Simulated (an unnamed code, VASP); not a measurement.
Two plane-wave programs on Ga3Bi2P

The input INCAR:

```
SYSTEM = Ga3Bi2P
  PREC = Accurate
  ENCUT = 520
  EDIFF = 1E-6
  ISMEAR = -1
  SIGMA = 0.02
  LREAL = .FALSE.
  LASPH = .TRUE.
  NELM = 100
  ALGO = Normal
  ISIF = 2
  LWAVE = .FALSE.
  LCHARG = .FALSE.
  GGA = PE
  NBANDS = 46
```

KPOINTS

```
Automatic mesh
0
G
  8 8 8
  0 0 0
```

POSCAR

```
Ga3Bi2P
1.0
   -2.1325124630      2.1325124630      9.1221934085
    2.1325124630     -2.1325124630      9.1221934085
    2.1325124630      2.1325124630     -9.1221934085
P Ga Bi
1 3 2
Direct
    0.0000000000      0.0000000000      0.0000000000
    0.5690995336      0.0690995336      0.5000000000
    0.2500000000      0.7500000000      0.5000000000
    0.9309004664      0.4309004664      0.5000000000
    0.6597547336      0.6597547336      0.0000000000
    0.3402452664      0.3402452664      0.0000000000
```

Input for the unnamed code:

```yaml
crystal:
  lattice:
    - [-2.132512463, 2.132512463, 9.1221934085]
    - [2.132512463, -2.132512463, 9.1221934085]
    - [2.132512463, 2.132512463, -9.1221934085]
  atoms:
    - { symbol: P, position: [0.0, 0.0, 0.0] }
    - { symbol: Ga, position: [0.5690995336, 0.0690995336, 0.5] }
    - { symbol: Bi, position: [0.6597547336, 0.6597547336, 0.0] }
    - { symbol: Ga, position: [0.25, 0.75, 0.5] }
    - { symbol: Bi, position: [0.3402452664, 0.3402452664, 0.0] }
    - { symbol: Ga, position: [0.9309004664, 0.4309004664, 0.5] }
kpoints:
  mp_grid: { grid: [8, 8, 8] }
  band_path:
    path:
      - [0.0, 0.0, 0.0]
      - [0.0, 0.0, 0.5]
      - [0.25, 0.25, 0.25]
      - [0.0, 0.5, 0.0]
      - [0.5, 0.5, -0.5]
      - [0.263662325, 0.736337675, -0.263662325]
      - [-0.263662325, 0.263662325, 0.263662325]
      - [-0.02732465, 0.02732465, 0.5]
      - [0.5, 0.5, -0.02732465]
    npoints: 1
hamiltonian:
  xc: pbe
scf:
  occupations: { method: fermi_dirac, width: 0.02 }
  n_extra_bands: 5
output:
  forces: true
  stress: true
  eigenvalues: true
```

Alike in both runs: task single point; functional PBE; k mesh 8 × 8 × 8; occupations fermi-dirac, width 0.02 eV; no spin polarisation.

```csv
,VASP,unnamed code
version,VASP 6.6.1,unnamed code
potentials or method,"VASP PAW PBE potentials, release 64 (P, Ga_d, Bi_d)","plane waves, PAW"
plane-wave cutoff (eV),520,420
valence electrons in the cell,74,74
```

|  | VASP | unnamed code | unnamed code less VASP |
| --- | --- | --- | --- |
| pressure (GPa) | 2.1 | 2.1 | -0.01 |
| rms of the force components (eV/Å) | 0.045 | 0.045 | -0.0004 |

The functional is the same, so the differences come from potentials, cutoffs and numerics.

Spin-orbit coupling is off throughout.

Run times:

|  | unnamed code | VASP |
| --- | --- | --- |
| wall time | 28 s | not given |
| run on | 2 threads | 1 core |
| processor | Arm Neoverse V1 | Intel Xeon Platinum 8559C (Emerald Rapids) |
| launch command | `dft run input.yaml --threads 2 --pin off --max-ram 3686MiB --backend cpu --events-out ev --progress --plain --runs-dir out` | `mpirun -np 1 vasp_std > vasp.out` |

Each run was timed once on a host shared with other jobs, which can slow it. A time includes anything else that the run computed. The unnamed code was a development build. These times show the scale of the cost.
